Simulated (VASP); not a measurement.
# BN in VASP: a series of runs, part 2 of 2

VASP 6.6.1. Earlier steps stand in the parts before.

## Step 5: Single point, PBE+D3(BJ)

INCAR reads:

```
  PREC = Accurate
  ENCUT = 520
  EDIFF = 1E-6
  ISMEAR = 0
  SIGMA = 0.05
  LREAL = False
  LASPH = True
  NELM = 120
  ALGO = Normal
  ISIF = 2
  LWAVE = False
  LCHARG = False
  LDIPOL = True
  IDIPOL = 3
  DIPOL = 0.5 0.5 0.357
  GGA = PE
  IVDW = 12
  ISYM = 0
  NBANDS = 16
  GGA_COMPAT = False
  NELMDL = -8
```

KPOINTS reads:

```
regular mesh
0
Gamma
  12 12 1
```

POSCAR reads:

```
BN
1.0
    2.5081782805      0.0000000000      0.0000000000
   -1.2540891402      2.1721461081      0.0000000000
    0.0000000000      0.0000000000     17.5000000000
B N
2 2
Direct
    0.3333333333      0.6666666667      0.2571428571
    1.1666666667     -0.1666666667      0.4571428571
    0.6666666667      0.3333333333      0.2571428571
    0.8333333333      0.1666666667      0.4571428571
```

Potentials or basis: VASP PAW PBE potentials, release 64 (B, N).

Run with:

```bash
cat potpaw_PBE.64/B/POTCAR potpaw_PBE.64/N/POTCAR > POTCAR
mpirun -np 1 vasp_std > vasp.out
```

OUTCAR:

```text
PREC = Accurate
   ENCUT = 520
   EDIFF = 1E-6
   ISMEAR = 0
   LREAL = False
   LASPH = True
   NELM = 120
   ISIF = 2
   GGA = PE
   IVDW = 12
   ISYM = 0
   NELMDL = -8
 IVDW          = 12

 ion  position               nearest neighbor table
   1  0.333  0.667  0.257-   3 1.45   3 1.45   3 1.45
   2  0.167  0.833  0.457-   4 1.45   4 1.45   4 1.45
   3  0.667  0.333  0.257-   1 1.45   1 1.45   1 1.45
   4  0.833  0.167  0.457-   2 1.45   2 1.45   2 1.45

IMPORTANT INFORMATION: All symmetrisations will be switched off!
NOSYMM: (Re-)initialisation of all symmetry stuff for point group C_1.

----------------------------------------------------------------------------------------
[... 626 lines left out ...]
  Total      -0.02885    -0.03085    -0.05342    -0.00173    -0.02816     0.04877
  in kB      -0.48479    -0.51843    -0.89765    -0.02913    -0.47317     0.81956
  external pressure =       -0.63 kB  Pullay stress =        0.00 kB

 VOLUME and BASIS-vectors are now :
 -----------------------------------------------------------------------------
  energy-cutoff  :      520.00
  volume of cell :       95.34
      direct lattice vectors                 reciprocal lattice vectors
     2.508178281  0.000000000  0.000000000     0.398695742  0.230187094  0.000000000
    -1.254089140  2.172146108  0.000000000     0.000000000  0.460374188  0.000000000
     0.000000000  0.000000000 17.500000000     0.000000000  0.000000000  0.057142857

 POSITION                                       TOTAL-FORCE (eV/Angst)
 -----------------------------------------------------------------------------------
     -0.00000      1.44810      4.50000         0.007815     -0.004512      0.012287
     -0.62704      1.81012      8.00000        -0.007815      0.004512     -0.012186
      1.25409      0.72405      4.50000        -0.021752      0.012559     -0.008730
      1.88113      0.36202      8.00000         0.021752     -0.012558      0.008628
 -----------------------------------------------------------------------------------
    total drift:                                0.000001     -0.000000     -0.000003

  FREE ENERGIE OF THE ION-ELECTRON SYSTEM (eV)
  ---------------------------------------------------
  free  energy   TOTEN  =       -35.5923854701 eV

  energy  without entropy=      -35.5923854701  energy(sigma->0) =      -35.59238547

 vacuum level on the upper side and lower side of the slab         2.926         2.921
```

Wall time 3.1 min (1 thread of Intel Xeon 8481C, shared host); peak memory 0.28 GiB.

Results:

* Free energy: -35.5924 eV
* Largest force: 0.027 eV/Å
* Band gap on the k mesh: 4.25 eV
* Dispersion energy per atom: -0.102 eV

Forces in eV/Å, atoms in the order of the input:
```
B    0.008 -0.005  0.012
B   -0.008  0.005 -0.012
N   -0.022  0.013 -0.009
N    0.022 -0.013  0.009
```

## Step 6: Single point, PBE+D3(BJ) (layers slid over each other)

INCAR reads:

```
PREC = Accurate
ENCUT = 520
EDIFF = 1E-6
ISMEAR = 0
SIGMA = 0.05
LREAL = F
LASPH = T
NELM = 120
ALGO = Normal
ISIF = 2
LWAVE = F
LCHARG = F
LDIPOL = T
IDIPOL = 3
DIPOL = 0.5 0.5 0.357
GGA = PE
IVDW = 12
NBANDS = 16
GGA_COMPAT = F
NELMDL = -8
```

KPOINTS is that of step 5.

POSCAR reads:

```
BN
1.0
    2.5081782805      0.0000000000      0.0000000000
   -1.2540891402      2.1721461081      0.0000000000
    0.0000000000      0.0000000000     17.5000000000
B N
2 2
Direct
    0.3333333333      0.6666666667      0.2571428571
    0.8333333333      0.1666666667      0.4571428571
    0.6666666667      0.3333333333      0.2571428571
    0.5000000000      0.5000000000      0.4571428571
```

Potentials or basis: VASP PAW PBE potentials, release 64 (B, N).

Run with:

```bash
cat potpaw_PBE.64/B/POTCAR potpaw_PBE.64/N/POTCAR > POTCAR
mpirun -np 1 vasp_std > vasp.out
```

OUTCAR:

```text
PREC = Accurate
   ENCUT = 520
   EDIFF = 1E-6
   ISMEAR = 0
   LREAL = F
   LASPH = T
   NELM = 120
   ISIF = 2
   GGA = PE
   IVDW = 12
   NELMDL = -8
 IVDW          = 12

 ion  position               nearest neighbor table
   1  0.333  0.667  0.257-   3 1.45   3 1.45   3 1.45
   2  0.833  0.167  0.457-   4 1.45   4 1.45   4 1.45
   3  0.667  0.333  0.257-   1 1.45   1 1.45   1 1.45
   4  0.500  0.500  0.457-   2 1.45   2 1.45   2 1.45

  LATTYP: Found a hexagonal cell.
 ALAT       =     2.5081782805
 C/A-ratio  =     6.9771754807

  Lattice vectors:

 A1 = (   2.5081782805,   0.0000000000,   0.0000000000)
 A2 = (  -1.2540891402,   2.1721461081,   0.0000000000)
 A3 = (   0.0000000000,   0.0000000000,  17.5000000000)

Analysis of symmetry for initial positions (statically):
=====================================================================
 Subroutine PRICEL returns:
 Original cell was already a primitive cell.

 Routine SETGRP: Setting up the symmetry group for a
 hexagonal supercell.

 Subroutine GETGRP returns: Found  4 space group operations
 (whereof  2 operations were pure point group operations)
 out of a pool of 24 trial point group operations.

The static configuration has the point symmetry C_1h.
 The point group associated with its full space group is C_2h.

Analysis of symmetry for dynamics (positions and initial velocities):
=====================================================================
 Subroutine PRICEL returns:
 Original cell was already a primitive cell.

 Routine SETGRP: Setting up the symmetry group for a
 hexagonal supercell.

 Subroutine GETGRP returns: Found  4 space group operations
 (whereof  2 operations were pure point group operations)
 out of a pool of 24 trial point group operations.

The dynamic configuration has the point symmetry C_1h.
 The point group associated with its full space group is C_2h.

[... 128 lines left out ...]
   LHFCALC =     F    Hartree Fock is set to
   AEXX    =    0.0000 exact exchange contribution
   IVDW    =    12    specifies the selected vdW correction
   LEPSILON=     F    determine dielectric tensor
   LRPA    =     F    only Hartree local field effects (RPA)
 non-spin polarized calculation
 Gauss-broadening in eV      SIGMA  =   0.05
  energy-cutoff  :      520.00
  volume of cell :       95.34
 maximum number of plane-waves:      2588
   NGX =  9   NGY =  9   NGZ = 65

 dipolmoment           0.000000      0.000000      0.000149 electrons x Angstroem

 number of electron      16.0000002 magnetization

 dipolmoment           0.000000      0.000000     -0.000007 electrons x Angstroem

 Free energy of the ion-electron system (eV)
  ---------------------------------------------------
  ext. energy  EPLUGINS =         0.00000000
  ---------------------------------------------------
  free energy    TOTEN  =       -35.18345115 eV

  energy without entropy =      -35.18345115  energy(sigma->0) =      -35.18345115

 E-fermi :  -2.3722     XC(G=0):  -4.3366

 val. band max:       -2.6356869886   @ k =   0.3333   0.3333   0.0000
 cond. band min:       1.6100933444   @ k =   0.5000   0.0000   0.0000
 fundamental gap:      4.2457803330
 Fermi energy:        -2.3722483376

 k-point     1 :       0.0000    0.0000    0.0000
  band No.  band energies     occupation
      1     -20.4422      2.00000
      2     -20.3447      2.00000
      3      -8.3762      2.00000
      4      -7.5671      2.00000
      5      -4.0963      2.00000
      6      -4.0953      2.00000
[... 433 lines left out ...]
      3     -10.3805      2.00000
      4     -10.3234      2.00000
      5      -6.9558      2.00000
      6      -6.9342      2.00000
[... 8 lines left out ...]
     15       8.6608      0.00000
     16       9.8055      0.00000

 [... further k-points ...]

------------------------ aborting loop because EDIFF is reached ----------------------------------------

 vacuum level on the upper side and lower side of the slab       (xc-potential included)        -0.254        -0.258

 Edisp (eV)   -0.40970

 E8    (eV) :    -0.1256

  FORCE on cell =-STRESS in cart. coord.  units (eV):
  Direction    XX          YY          ZZ          XY          YZ          ZX
  --------------------------------------------------------------------------------------
  -------------------------------------------------------------------------------------
  Total      -0.01234    -0.03130    -0.05828    -0.01642     0.03269    -0.05662
  in kB      -0.20731    -0.52590    -0.97942    -0.27591     0.54935    -0.95150
  external pressure =       -0.57 kB  Pullay stress =        0.00 kB

 VOLUME and BASIS-vectors are now :
 -----------------------------------------------------------------------------
  energy-cutoff  :      520.00
  volume of cell :       95.34
      direct lattice vectors                 reciprocal lattice vectors
     2.508178281  0.000000000  0.000000000     0.398695742  0.230187094  0.000000000
    -1.254089140  2.172146108  0.000000000     0.000000000  0.460374188  0.000000000
     0.000000000  0.000000000 17.500000000     0.000000000  0.000000000  0.057142857

 POSITION                                       TOTAL-FORCE (eV/Angst)
 -----------------------------------------------------------------------------------
     -0.00000      1.44810      4.50000        -0.001548      0.000893      0.014768
      1.88113      0.36202      8.00000         0.001548     -0.000893     -0.014768
      1.25409      0.72405      4.50000         0.017712     -0.010226     -0.009877
      0.62704      1.08607      8.00000        -0.017712      0.010226      0.009877
 -----------------------------------------------------------------------------------
    total drift:                                0.000000     -0.000000     -0.000201

  FREE ENERGIE OF THE ION-ELECTRON SYSTEM (eV)
  ---------------------------------------------------
  free  energy   TOTEN  =       -35.5931552310 eV

  energy  without entropy=      -35.5931552310  energy(sigma->0) =      -35.59315523

 vacuum level on the upper side and lower side of the slab         2.923         2.920
```

stdout:

```text
POSCAR found type information on POSCAR B N
 POSCAR found :  2 types and       4 ions
 scaLAPACK will be used
 LDA part: xc-table for (Slater+PW92), standard interpolation
 POSCAR, INCAR and KPOINTS ok, starting setup
 FFT: planning ... GRIDC
 FFT: planning ... GRID_SOFT
 FFT: planning ... GRID
 WAVECAR not read
 entering main loop
```

Wall time 1.7 min (1 thread of Intel Xeon (Emerald Rapids), shared host); peak memory 0.25 GiB.

What came out:

* Free energy: -35.5932 eV
* Largest force: 0.023 eV/Å
* Band gap on the k mesh: 4.25 eV (least direct gap 4.40 eV)
* Dispersion energy per atom: -0.102 eV

Forces in eV/Å, atoms in the order of the input:
```
B   -0.002  0.001  0.015
B    0.002 -0.001 -0.015
N    0.018 -0.010 -0.010
N   -0.018  0.010  0.010
```

Caveat: the cell differs from its parent crystal (layers slid over each other).

## Step 7: The runs side by side

| cell | gap on the mesh (eV) | largest force (eV/Å) |
| --- | --- | --- |
| as given, atomic positions A | 4.54 | 0.03 |
| as given, atomic positions B | 3.72 | 0.17 |
| as given, atomic positions C | 4.44 | 0.02 |
| as given, atomic positions D | 4.25 | 0.03 |
| as given, atomic positions E | 4.25 | 0.02 |

Alike in all rows: task single point; level PBE+D3(BJ); potentials or basis VASP PAW PBE potentials, release 64 (B, N); no spin polarisation; k mesh 12 × 12 × 1; cutoff (eV) 520; smearing gaussian 0.05 eV.

Total energies depend on the potentials used, so only differences within one code and one set of settings carry meaning.
